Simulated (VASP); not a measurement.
# GaN (P6_3mc) in VASP: a series of runs

GaN is run at these levels: r2SCAN; tasks: single point.

All numbers are computed with VASP 6.6.1; they aren't measurements. Logs are shortened: lines on timing, memory, paths and dates and some standing lists are left out, and cuts for length are marked.

**1. The cell of the first run**

The structure is hexagonal, space group P6_3mc (No. 186). Conventional cell: a = 3.183 Å, b = 3.183 Å, c = 5.184 Å, α = 90.00°, β = 90.00°, γ = 120.00°. Ga (site symmetry 3m) has 4 N at 1.95 Å within 2.6 Å. Within 2.6 Å of N (site symmetry 3m) lie 4 Ga at 1.95 Å.

**2. Single point, r2SCAN**

File POSCAR:

```
GaN
1.0
    3.1830969061      0.0000000000      0.0000000000
   -1.5915484531      2.7566427834      0.0000000000
    0.0000000000      0.0000000000      5.1835829280
Ga N
2 2
Direct
    0.6666666667      0.3333333333      0.4991072756
    0.3333333333      0.6666666667      0.9991072756
    0.6666666667      0.3333333333      0.8758927244
    0.3333333333      0.6666666667      0.3758927244
```

File INCAR.step1:

```
SYSTEM = GaN
  PREC = Accurate
  ENCUT = 520
  ISMEAR = 0
  SIGMA = 0.02
  LREAL = .FALSE.
  LASPH = .TRUE.
  NELM = 60
  NBANDS = 26
  GGA = PE
  ALGO = Normal
  EDIFF = 1E-4
  LWAVE = .TRUE.
  LCHARG = .FALSE.
```

File INCAR.step2:

```
SYSTEM = GaN
  PREC = Accurate
  ENCUT = 520
  EDIFF = 1E-6
  ISMEAR = 0
  SIGMA = 0.02
  LREAL = .FALSE.
  LASPH = .TRUE.
  NELM = 60
  ALGO = Normal
  ISIF = 2
  LWAVE = .FALSE.
  LCHARG = .FALSE.
  METAGGA = R2SCAN
  LMIXTAU = .TRUE.
  NBANDS = 26
  ISTART = 1
```

File KPOINTS:

```
Automatic mesh
0
G
  12 12 6
  0 0 0
```

Potentials or basis: VASP PAW PBE potentials, release 64 (Ga_d, N).

Started as:

```sh
$ cat potpaw_PBE.64/Ga_d/POTCAR potpaw_PBE.64/N/POTCAR > POTCAR
$ cp INCAR.step1 INCAR
$ mpirun -np 1 vasp_std > vasp.out
$ cp INCAR.step2 INCAR
$ mpirun -np 1 vasp_std > vasp.out
```

OUTCAR:

```text
SYSTEM = GaN
   PREC = Accurate
   ENCUT = 520
   EDIFF = 1E-6
   ISMEAR = 0
   LREAL = .FALSE.
   LASPH = .TRUE.
   NELM = 60
   ISIF = 2
   METAGGA = R2SCAN
   ISTART = 1

 ion  position               nearest neighbor table
   1  0.667  0.333  0.499-   4 1.95   4 1.95   4 1.95   3 1.95
   2  0.333  0.667  0.999-   3 1.95   3 1.95   3 1.95   4 1.95
   3  0.667  0.333  0.876-   2 1.95   2 1.95   2 1.95   1 1.95
   4  0.333  0.667  0.376-   1 1.95   1 1.95   1 1.95   2 1.95

  LATTYP: Found a hexagonal cell.
 ALAT       =     3.1830969061
 C/A-ratio  =     1.6284716051

  Lattice vectors:

 A1 = (   3.1830969061,   0.0000000000,   0.0000000000)
 A2 = (  -1.5915484531,   2.7566427834,   0.0000000000)
 A3 = (   0.0000000000,   0.0000000000,   5.1835829280)

Analysis of symmetry for initial positions (statically):
=====================================================================
 Subroutine PRICEL returns:
 Original cell was already a primitive cell.

 Routine SETGRP: Setting up the symmetry group for a
 hexagonal supercell.

 Subroutine GETGRP returns: Found 12 space group operations
 (whereof  6 operations were pure point group operations)
 out of a pool of 24 trial point group operations.

The static configuration has the point symmetry C_3v.
 The point group associated with its full space group is C_6v.

Analysis of symmetry for dynamics (positions and initial velocities):
=====================================================================
 Subroutine PRICEL returns:
 Original cell was already a primitive cell.

 Routine SETGRP: Setting up the symmetry group for a
 hexagonal supercell.

 Subroutine GETGRP returns: Found 12 space group operations
 (whereof  6 operations were pure point group operations)
 out of a pool of 24 trial point group operations.

The dynamic configuration has the point symmetry C_3v.
 The point group associated with its full space group is C_6v.

 Subroutine INISYM returns: Found 12 space group operations
 (whereof  6 operations are pure point group operations),
 and found     1 'primitive' translations

----------------------------------------------------------------------------------------

                                     Primitive cell

  volume of cell :      45.4842

  direct lattice vectors                    reciprocal lattice vectors
     3.183096906  0.000000000  0.000000000     0.314159458  0.181380048  0.000000000
    -1.591548453  2.756642783  0.000000000     0.000000000  0.362760096  0.000000000
     0.000000000  0.000000000  5.183582928     0.000000000  0.000000000  0.192916755

  length of vectors
     3.183096906  3.183096906  5.183582928     0.362760096  0.362760096  0.192916755

  position of ions in fractional coordinates (direct lattice)
     0.666666667  0.333333333  0.499107276
     0.333333333  0.666666667  0.999107276
     0.666666667  0.333333333  0.875892724
     0.333333333  0.666666667  0.375892724

  ion indices of the primitive-cell ions
   primitive index   ion index
                 1           1
                 2           2
                 3           3
                 4           4

----------------------------------------------------------------------------------------

 KPOINTS: Automatic mesh

Automatic generation of k-mesh.
 Grid dimensions read from file:
 generate k-points for:   12   12    6

 Generating k-lattice:

  Cartesian coordinates                     Fractional coordinates (reciprocal lattice)
     0.026179955  0.015115004  0.000000000     0.083333333  0.000000000  0.000000000
     0.000000000  0.030230008  0.000000000     0.000000000  0.083333333  0.000000000
     0.000000000  0.000000000  0.032152793     0.000000000  0.000000000  0.166666667

  Length of vectors
     0.030230008  0.030230008  0.032152793

  Shift w.r.t. Gamma in fractional coordinates (k-lattice)
     0.000000000  0.000000000  0.000000000

 Subroutine IBZKPT returns following result:
 ===========================================

 Found     76 irreducible k-points:

 Following reciprocal coordinates:
            Coordinates               Weight
  0.000000  0.000000  0.000000      1.000000
  0.083333  0.000000  0.000000      6.000000
  0.166667  0.000000  0.000000      6.000000
  0.250000 -0.000000  0.000000      6.000000
  0.333333  0.000000  0.000000      6.000000
  0.416667  0.000000  0.000000      6.000000
[... 16 lines left out ...]
  0.250000 -0.000000  0.166667     12.000000
  0.333333  0.000000  0.166667     12.000000
 [... further k-points ...]
   k-points           NKPTS =     76   k-points in BZ     NKDIM =     76   number of bands    NBANDS=     26
   number of dos      NEDOS =    301   number of ions     NIONS =      4
   total plane-waves  NPLWV =  23040
   dimension x,y,z NGX =    24 NGY =   24 NGZ =   40
   dimension x,y,z NGXF=    48 NGYF=   48 NGZF=   80
   ions per type =               2   2
   NGX,Y,Z   is equivalent  to a cutoff of  12.53, 12.53, 12.83 a.u.
   NGXF,Y,Z  is equivalent  to a cutoff of  25.07, 25.07, 25.66 a.u.
 SYSTEM =  GaN
   PREC   = accura    normal or accurate (medium, high low for compatibility)
   ISTART =      1    job   : 0-new  1-cont  2-samecut
   ICHARG =      0    charge: 1-file 2-atom 10-const
   ISPIN  =      1    spin polarized calculation?
   LNONCOLLINEAR =      F non collinear calculations
   LSORBIT =      F    spin-orbit coupling
   LASPH  =      T    aspherical Exc in radial PAW
   ENCUT  =  520.0 eV  38.22 Ry    6.18 a.u.   5.92  5.92  9.64*2*pi/ulx,y,z
   NELM   =     60;   NELMIN=  2; NELMDL=  0     # of ELM steps
   EDIFF  = 0.1E-05   stopping-criterion for ELM
   LREAL  =      F    real-space projection
   EDIFFG = 0.1E-04   stopping-criterion for IOM
   NSW    =      0    number of steps for IOM
   IBRION =     -1    ionic relax: 0-MD 1-quasi-New 2-CG
   NFREE  =      0    steps in history (QN), initial steepest desc. (CG)
   ISIF   =      2    stress and relaxation
   ISYM   =      2    0-nonsym 1-usesym 2-fastsym
   POTIM  = 0.5000    time-step for ionic-motion
   TEBEG  =    0.0;   TEEND  =   0.0 temperature during run
   PSTRESS=    0.0 pullay stress
   NELECT =      36.0000    total number of electrons
   NUPDOWN=      -1.0000    fix difference up-down
   EMIN   =  10.00;   EMAX   =-10.00  energy-range for DOS
   EFERMI =   0.00;   METHOD = LEGACY
   ISMEAR =     0;   SIGMA  =   0.02  broadening in eV -4-tet -1-fermi 0-gaus
   EFERMI_NEDOS =   21; number of points for ismear=-14 and -15
   IALGO  =     38    algorithm
   IMIX   =      4    mixing-type and parameters
     AMIX     =   0.40;   BMIX     =  1.00
     AMIX_MAG =   1.60;   BMIX_MAG =  1.00
  volume/ion in A,a.u.               =      11.37        76.74
  Fermi-wavevector in a.u.,A,eV,Ry     =   1.514336  2.861680 31.201057  2.293213
  Thomas-Fermi vector in A             =   2.624007
   LORBIT       =      0    0 simple, 1 ext, 2 COOP (PROOUT), +10 PAW based schemes
   METAGGA = R2SCAN    functional components
   LHFCALC =     F    Hartree Fock is set to
   AEXX    =    0.0000 exact exchange contribution
   IVDW    =     0    specifies the selected vdW correction
   LEPSILON=     F    determine dielectric tensor
   LRPA    =     F    only Hartree local field effects (RPA)
 non-spin polarized calculation
 Gauss-broadening in eV      SIGMA  =   0.02
  energy-cutoff  :      520.00
  volume of cell :       45.48
 maximum number of plane-waves:      1248
 NGX is ok and might be reduce to    24

 number of electron      35.9999993 magnetization

 Free energy of the ion-electron system (eV)
  ---------------------------------------------------
  ext. energy  EPLUGINS =         0.00000000
  ---------------------------------------------------
  free energy    TOTEN  =       -43.82087941 eV

  energy without entropy =      -43.82087941  energy(sigma->0) =      -43.82087941

 E-fermi :   5.2720     XC(G=0): -12.6638

 val. band max:        5.1016376387   @ k =   0.0000   0.0000   0.0000
 cond. band min:       7.4454967361   @ k =   0.0000   0.0000   0.0000
 fundamental gap:      2.3438590973
 Fermi energy:         5.2719864499

 k-point     1 :       0.0000    0.0000    0.0000
  band No.  band energies     occupation
      1     -11.7108      2.00000
      2     -10.7043      2.00000
      3      -8.7269      2.00000
      4      -8.7110      2.00000
      5      -8.7110      2.00000
      6      -8.6425      2.00000
[... 18 lines left out ...]
     25      17.5894      0.00000
     26      17.5894      0.00000

 k-point     2 :       0.0833    0.0000    0.0000
  band No.  band energies     occupation
      1     -11.6414      2.00000
      2     -10.6838      2.00000
      3      -8.7205      2.00000
      4      -8.7005      2.00000
      5      -8.6875      2.00000
      6      -8.6339      2.00000
[... 18 lines left out ...]
     25      17.2312      0.00000
     26      17.7555      0.00000

 k-point     3 :       0.1667    0.0000    0.0000
  band No.  band energies     occupation
      1     -11.4507      2.00000
      2     -10.6326      2.00000
      3      -8.6952      2.00000
      4      -8.6743      2.00000
      5      -8.6260      2.00000
      6      -8.5950      2.00000
[... 18 lines left out ...]
     25      17.2595      0.00000
     26      18.1407      0.00000

 k-point     4 :       0.2500   -0.0000    0.0000
  band No.  band energies     occupation
      1     -11.1919      2.00000
      2     -10.5739      2.00000
      3      -8.6675      2.00000
      4      -8.6471      2.00000
      5      -8.5742      2.00000
      6      -8.5358      2.00000
[... 18 lines left out ...]
     25      17.2877      0.00000
     26      18.6662      0.00000
[... 496 lines left out ...]
      1     -11.3790      2.00000
      2     -10.6636      2.00000
      3      -8.6900      2.00000
      4      -8.6703      2.00000
      5      -8.6258      2.00000
      6      -8.5964      2.00000
[... 18 lines left out ...]
     25      16.8681      0.00000
     26      17.9177      0.00000

 k-point    23 :       0.2500   -0.0000    0.1667
  band No.  band energies     occupation
      1     -11.1330      2.00000
      2     -10.5943      2.00000
      3      -8.6665      2.00000
      4      -8.6402      2.00000
      5      -8.5867      2.00000
      6      -8.5437      2.00000
[... 18 lines left out ...]
     25      16.9950      0.00000
     26      18.4915      0.00000

 k-point    24 :       0.3333    0.0000    0.1667
  band No.  band energies     occupation
      1     -10.9009      2.00000
      2     -10.5400      2.00000
      3      -8.6544      2.00000
      4      -8.6210      2.00000
      5      -8.5542      2.00000
      6      -8.4931      2.00000
[... 18 lines left out ...]
     25      17.2388      0.00000
     26      19.0353      0.00000

 [... further k-points ...]
[... 5 lines left out ...]
  --------------------------------------------------------------------------------------
  -------------------------------------------------------------------------------------
  Total        0.3187723      0.3187723      0.2818224     -0.0000000      0.0000000     -0.0000000
  in kB       11.2287335     11.2287335      9.9271744     -0.0000000      0.0000000     -0.0000000
  external PRESSURE =      10.7948805 kB  Pullay stress =       0.0000000 kB

 VOLUME and BASIS-vectors are now :
 -----------------------------------------------------------------------------
  energy-cutoff  :      520.00
  volume of cell :       45.48
      direct lattice vectors                 reciprocal lattice vectors
     3.183096906  0.000000000  0.000000000     0.314159458  0.181380048  0.000000000
    -1.591548453  2.756642783  0.000000000     0.000000000  0.362760096  0.000000000
     0.000000000  0.000000000  5.183582928     0.000000000  0.000000000  0.192916755

 POSITION                                       TOTAL-FORCE (eV/Angst)
 -----------------------------------------------------------------------------------
      1.59155      0.91888      2.58716        -0.000000      0.000000      0.005657
     -0.00000      1.83776      5.17896         0.000000     -0.000000      0.005657
      1.59155      0.91888      4.54026         0.000000      0.000000     -0.005657
     -0.00000      1.83776      1.94847         0.000000     -0.000000     -0.005657
 -----------------------------------------------------------------------------------
    total drift:                                0.000002      0.000004      0.034416

  FREE ENERGIE OF THE ION-ELECTRON SYSTEM (eV)
  ---------------------------------------------------
  free  energy   TOTEN  =       -43.8208794113 eV

  energy  without entropy=      -43.8208794113  energy(sigma->0) =      -43.82087941
```

It took 92 s on 1 thread of Intel Xeon 6975P-C (Granite Rapids), shared host; peak memory 0.21 GiB.

Results:

- Free energy: -43.8209 eV
- Pressure: 1.1 GPa
- Largest force: 0.006 eV/Å
- Band gap on the k mesh: 2.34 eV

Forces on the atoms (eV/Å):
```
Ga   0.000  0.000  0.006
Ga   0.000  0.000  0.006
N    0.000  0.000 -0.006
N    0.000  0.000 -0.006
```

Caveat: the PAW data sets were made with another functional, which shifts forces and pressure a little.

[end of part 1 of 2]
